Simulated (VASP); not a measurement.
# C (P-1) in VASP: notebook, part 2 of 2

VASP 6.6.1.

### 3 Single point, PBE+D3(BJ) (the part above a cut slid along it)

File INCAR:

```
ALGO = Normal
EDIFF = 1E-7
ENCUT = 520
GGA = PE
ISIF = 2
ISMEAR = 0
IVDW = 12
LASPH = True
LCHARG = False
LREAL = False
LWAVE = False
NBANDS = 31
NELM = 60
PREC = Accurate
SIGMA = 0.05
```

File KPOINTS:

```
k-points
0
Gamma
  7 11 3
```

File POSCAR:

```
C
1.0
    0.0000000000      1.4231666446     -3.3613878322
   -2.4649969361      0.0000000000      0.0000000000
    3.0812461702     12.1596879321      1.6201107020
C
10
Direct
    0.0472902353      0.5001393951      0.7201115161
    0.7269009636      0.6692142319      0.0553713855
    0.8069982815      0.3769455227      0.2215564182
   -0.1129044005      1.0846768135      0.3877414508
   -0.0328070826      0.7924081043      0.5539264834
    0.7531963543      0.2385170589      0.1108136471
   -0.1667063278      0.9462483496      0.2769986797
   -0.0866090098      0.6539796404      0.4431837123
   -0.0065116919      1.3617109312      0.6093687450
    0.0735856260      1.0694422220      0.7755537776
```

Potentials or basis: VASP PAW PBE potentials, release 64 (C).

Command:

```console
cat potpaw_PBE.64/C/POTCAR > POTCAR
mpirun -np 1 vasp_std > vasp.out
```

OUTCAR:

```text
EDIFF = 1E-7
   ENCUT = 520
   GGA = PE
   ISIF = 2
   ISMEAR = 0
   IVDW = 12
   LASPH = True
   LREAL = False
   NELM = 60
   PREC = Accurate
 IVDW          = 12

 ion  position               nearest neighbor table
   1  0.047  0.500  0.720-  10 1.42  10 1.42   9 1.42
   2  0.727  0.669  0.055-   6 1.42   6 1.42
   3  0.807  0.377  0.222-   7 1.42   7 1.42   6 1.42
   4  0.887  0.085  0.388-   8 1.42   8 1.42   7 1.42
   5  0.967  0.792  0.554-   9 1.42   9 1.42   8 1.42
   6  0.753  0.239  0.111-   2 1.42   2 1.42   3 1.42
   7  0.833  0.946  0.277-   3 1.42   3 1.42   4 1.42
   8  0.913  0.654  0.443-   4 1.42   4 1.42   5 1.42
   9  0.993  0.362  0.609-   5 1.42   5 1.42   1 1.42
  10  0.074  0.069  0.776-   1 1.42   1 1.42

  LATTYP: Found a triclinic cell.
 ALAT       =     2.4649969361
 B/A-ratio  =     1.7868600557
 C/A-ratio  =     4.8080866404
 COS(alpha) =     0.0010375433
 COS(beta)  =     0.0519957353
 COS(gamma) =     0.5596409169

  Lattice vectors:

 A1 = (   2.4649969361,   0.0000000000,   0.0000000000)
 A2 = (   2.4649969361,   1.4231666446,  -3.3613878322)
 A3 = (   0.6162492341,  10.7365212875,   4.9814985342)

Analysis of symmetry for initial positions (statically):
=====================================================================
 Subroutine PRICEL returns:
 Original cell was already a primitive cell.

 Routine SETGRP: Setting up the symmetry group for a
 triclinic supercell.

 Subroutine GETGRP returns: Found  2 space group operations
 (whereof  1 operations were pure point group operations)
 out of a pool of  2 trial point group operations.

The static configuration has the point symmetry C_1 .
 The point group associated with its full space group is S_2 .

Analysis of symmetry for dynamics (positions and initial velocities):
=====================================================================
 Subroutine PRICEL returns:
[... 152 lines left out ...]
   LHFCALC =     F    Hartree Fock is set to
   AEXX    =    0.0000 exact exchange contribution
   IVDW    =    12    specifies the selected vdW correction
   LEPSILON=     F    determine dielectric tensor
   LRPA    =     F    only Hartree local field effects (RPA)
 non-spin polarized calculation
 Gauss-broadening in eV      SIGMA  =   0.05
  energy-cutoff  :      520.00
  volume of cell :      106.44
 maximum number of plane-waves:      2896
   NGX = 13   NGY =  9   NGZ = 47

 number of electron      40.0000000 magnetization

 Free energy of the ion-electron system (eV)
  ---------------------------------------------------
  ext. energy  EPLUGINS =         0.00000000
  ---------------------------------------------------
  free energy    TOTEN  =       -85.86912629 eV

  energy without entropy =      -85.86717061  energy(sigma->0) =      -85.86814845

 E-fermi :   2.4407     XC(G=0):  -9.3437

 val. band max:        2.4183415602   @ k =   0.0000   0.3636  -0.0000
 cond. band min:       2.4474847420   @ k =  -0.0000   0.3636   0.3333
 fundamental gap:      0.0291431818
 Fermi energy:         2.4407151616

 k-point     1 :       0.0000    0.0000    0.0000
  band No.  band energies     occupation
      1     -16.8475      2.00000
      2     -16.0784      2.00000
      3     -14.9372      2.00000
      4     -13.4263      2.00000
      5     -11.9425      2.00000
      6      -9.0816      2.00000
[... 805 lines left out ...]
     30      11.7446      0.00000
     31      12.2418      0.00000

 [... further k-points ...]

------------------------ aborting loop because EDIFF is reached ----------------------------------------

 Edisp (eV)   -1.39374

 E8    (eV) :    -0.3967

  FORCE on cell =-STRESS in cart. coord.  units (eV):
  Direction    XX          YY          ZZ          XY          YZ          ZX
  --------------------------------------------------------------------------------------
  -------------------------------------------------------------------------------------
  Total      -0.91515    -1.31766    -0.84850     0.30262    -1.00017     0.16216
  in kB     -13.77562   -19.83455   -12.77235     4.55531   -15.05539     2.44098
  external pressure =      -15.46 kB  Pullay stress =        0.00 kB

 VOLUME and BASIS-vectors are now :
 -----------------------------------------------------------------------------
  energy-cutoff  :      520.00
  volume of cell :      106.44
      direct lattice vectors                 reciprocal lattice vectors
     0.000000000  1.423166645 -3.361387832     0.000000000  0.037520702 -0.281610405
    -2.464996936  0.000000000  0.000000000    -0.405680017  0.097309425  0.041199509
     3.081246170 12.159687932  1.620110702     0.000000000  0.077847540  0.032959607

 POSITION                                       TOTAL-FORCE (eV/Angst)
 -----------------------------------------------------------------------------------
      0.98600      8.82363      1.00770         0.022522      2.386705      0.205685
     -1.47900      1.70780     -2.35369         0.108366      0.961231     -0.422761
     -0.24650      3.84255     -2.35369         0.011682      0.726220      0.169090
      0.98600      5.97730     -2.35369         0.000770      0.102428     -0.007852
     -0.24650      8.11205     -2.35369         0.001427      0.105307      0.011756
     -0.24650      2.41938     -2.35225        -0.022522     -2.386705     -0.205685
     -1.47900      4.55413     -2.35225        -0.001427     -0.105307     -0.011756
     -0.24650      6.68888     -2.35225        -0.000770     -0.102428      0.007852
      0.98600      8.82363     -2.35225        -0.011682     -0.726220     -0.169090
      2.21850      9.53522      1.00913        -0.108366     -0.961231      0.422761
 -----------------------------------------------------------------------------------
    total drift:                               -0.000003     -0.000002      0.000000

  FREE ENERGIE OF THE ION-ELECTRON SYSTEM (eV)
  ---------------------------------------------------
  free  energy   TOTEN  =       -87.2628650696 eV

  energy  without entropy=      -87.2609093986  energy(sigma->0) =      -87.26188723
```

stdout:

```text
POSCAR found type information on POSCAR C
 POSCAR found :  1 types and      10 ions
 scaLAPACK will be used
 LDA part: xc-table for (Slater+PW92), standard interpolation
 POSCAR, INCAR and KPOINTS ok, starting setup
 FFT: planning ... GRIDC
 FFT: planning ... GRID_SOFT
 FFT: planning ... GRID
 WAVECAR not read
 entering main loop
```

It took 5.2 min on 1 thread of Intel Xeon Platinum 8259CL at 2.50GHz (Skylake/Cascade Lake), shared host; peak memory 0.38 GiB.

What came out:

| Property | Result |
| --- | --- |
| Free energy | -87.2629 eV |
| Pressure | -1.5 GPa |
| Largest force | 2.396 eV/Å |
| Dispersion energy per atom | -0.139 eV |

Forces on the atoms (eV/Å):
```
C    0.023  2.387  0.206
C    0.108  0.961 -0.423
C    0.012  0.726  0.169
C    0.001  0.102 -0.008
C    0.001  0.105  0.012
C   -0.023 -2.387 -0.206
C   -0.001 -0.105 -0.012
C   -0.001 -0.102  0.008
C   -0.012 -0.726 -0.169
C   -0.108 -0.961  0.423
```

Stress tensor (GPa, compression positive):
```
-1.38  0.46  0.24
 0.46 -1.98 -1.51
 0.24 -1.51 -1.28
```

Caveat: the cell differs from its parent crystal (the part above a cut slid along it); forces of over 1 eV/Å act on the atoms, so gaps and moduli don't describe the material at rest.
